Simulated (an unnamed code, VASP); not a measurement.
## Two plane-wave programs on LaZrN2

```
CELL_PARAMETERS angstrom
0.00111 0.00004 -3.70191
0.00000 -4.27376 -0.00020
-8.54154 -0.00001 -0.00781
ATOMIC_POSITIONS crystal
La 0.41134 0.49998 0.74992
La 0.41131 0.49999 0.24997
Zr 0.97459 0.99998 0.49999
Zr 0.97473 0.00000 0.99998
N 0.05748 0.00003 0.75002
N 0.05765 0.00001 0.25003
N 0.05629 0.50001 0.50005
N 0.05661 0.50000 0.00005
```

Change from the starting cell: cell x2, atoms moved at random (sigma 0.05 Å) and cell strained at random (1.5 %), then relaxed without symmetry.

Alike in both runs: functional PBE; k mesh 6 × 6 × 4; occupations gaussian, width 0.2 eV; no spin polarisation.

The unnamed code relaxed the structure, and its values are those at the end. VASP's run is a single point on that final structure, the one shown.

|  | VASP | unnamed code |
| --- | --- | --- |
| version | VASP 6.6.1 | unnamed code |
| potentials or method | VASP PAW PBE potentials, release 64 (La, Zr_sv, N) | scalar-relativistic, plane waves, PAW |
| plane-wave cutoff (eV) | 600 | 420 |
| valence electrons in the cell | 66 | 66 |

The unnamed code gave:

- gap on the k mesh at the Fermi level (eV): none
- pressure (GPa): 0.1
- rms of the force components (eV/Å): 0.002

Task: Which values does VASP return?

Result: gap on the k mesh at the Fermi level (eV): none; pressure (GPa): -0.1; rms of the force components (eV/Å): 0.007.

A gap of «none» marks a metal or a gap that the smearing closes.

Neither program's run includes spin-orbit coupling.

Cost of the runs:

|  | unnamed code | VASP |
| --- | --- | --- |
| wall time | 7.7 min | not given |
| run on | 1 thread | 1 core |
| processor | Intel Xeon at 2.7 GHz | virtual AMD Turin |
| launch command | `dft run input.yaml --threads 1 --pin off --max-ram 2560MiB --backend cpu --events-out ev --progress --plain --runs-dir out` | `mpirun -np 1 vasp_std > vasp.out` |

Each run was timed once on a shared host, so it is rough. The unnamed code's time covers its whole relaxation, of 9 steps. The unnamed code was a development build.
